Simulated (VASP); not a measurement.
SiMoP3: single point with PBE

SiMoP3:

```
CELL_PARAMETERS angstrom
3.16018 1.82453 4.69639
-3.16018 1.82453 4.69639
0.00000 -3.64906 4.69639
ATOMIC_POSITIONS crystal
Si 0.81309 0.81309 0.81309
Si 0.18691 0.18691 0.18691
Mo 0.50000 0.50000 0.50000
Mo 0.00000 0.00000 0.00000
P 0.07573 0.42962 0.68445
P 0.68445 0.07573 0.42962
P 0.42962 0.68445 0.07573
P 0.57038 0.31555 0.92427
P 0.31555 0.92427 0.57038
P 0.92427 0.57038 0.31555
```

```yaml
Program: VASP 6.6.1
Task: single point
Functional: PBE
Potentials_or_basis: VASP PAW PBE potentials, release 64 (Si, Mo_sv, P)
Cutoff: 500 eV
k_mesh: 3 × 3 × 3
Occupations: gaussian, width 0.1 eV
Spin: no spin polarisation
```

* Pressure: -0.4 GPa
* Largest force: 0.056 eV/Å
* Band gap on the k mesh: zero (bands 33 and 34 overlap by 0.62 eV)

Forces on the atoms (eV/Å):
```
Si   0.000  0.000  0.033
Si   0.000  0.000 -0.033
Mo   0.000  0.000  0.000
Mo   0.000  0.000  0.000
P    0.026  0.050 -0.004
P   -0.056 -0.002 -0.004
P    0.030 -0.047 -0.004
P   -0.030  0.047  0.004
P    0.056  0.002  0.004
P   -0.026 -0.050  0.004
```

Levels at points of the mesh, in eV from the Fermi level:
```tsv
k point	band 30	band 31	band 32	band 33	band 34	band 35
(0.00, 0.00, 0.00)	-0.03	0.13	0.13	0.48	0.50	0.50
```

It took 62 s on 1 thread of Intel Xeon 8481C, on a shared host, peak memory 0.32 GiB.

Caveat: the k points lie up to 0.41 Å⁻¹ apart, too coarse for converged energies and pressures of a metal.
